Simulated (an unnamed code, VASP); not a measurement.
# Two plane-wave programs on Zr4ScO

```xyz
6
Lattice="3.0477 0.0000 0.0000 0.0000 3.0477 0.0000 0.0000 0.0000 10.6592" Properties=species:S:1:pos:R:3 pbc="T T T"
Zr    1.5239    1.5239    1.8157
Zr    0.0000    0.0000    6.9562
Zr    0.0000    0.0000    3.7029
Zr    1.5239    1.5239    8.8435
Sc    0.0000    0.0000    0.0000
O     1.5239    1.5239    5.3296
```

Change from the starting cell: species swapped into the Hf4AgPd type (P4/mmm, No. 123).

Alike in both runs: task relaxation of cell and atoms; functional PBE; k mesh 6 × 6 × 2; occupations gaussian, width 0.1 eV; no spin polarisation.

```csv
,VASP,unnamed code
version,VASP 6.6.1,unnamed code
potentials or method,"VASP PAW PBE potentials, release 64 (Zr_sv, Sc_sv, O)","scalar-relativistic, plane waves, PAW"
plane-wave cutoff (eV),600,420
valence electrons in the cell,65,65
```

VASP gave:

| Property | Result |
| --- | --- |
| gap on the k mesh at the Fermi level, each at its own relaxed structure (eV) | none |
| relaxed volume (Å³/atom) | 19.41 |
| relaxed length of the cell vector where the two differ most in proportion (Å) | 12.999 |

Which values does the unnamed code return?

gap on the k mesh at the Fermi level, each at its own relaxed structure (eV): none; relaxed volume (Å³/atom): 19.45; relaxed length of the cell vector where the two differ most in proportion (Å): 13.019.

A gap of «none» marks a metal or a gap that the smearing closes.

Noted on VASP's run: the volume moved by over 15 %.

Cost of the runs:

|  | VASP | unnamed code |
| --- | --- | --- |
| wall time | not given | 55 s |
| run on | 1 core | 1 thread |
| processor | Intel Xeon 6975P-C (Granite Rapids) | Intel Xeon 6975P-C (Granite Rapids) |
| launch command | `mpirun -np 1 vasp_std > vasp.out` | `dft run input.yaml --threads 1 --pin off --max-ram 2560MiB --backend cpu --events-out ev --progress --plain --runs-dir out` |

Each run was timed once on a host shared with other jobs, which can slow it. The unnamed code's time covers its whole relaxation, of 12 steps. The unnamed code was a development build.
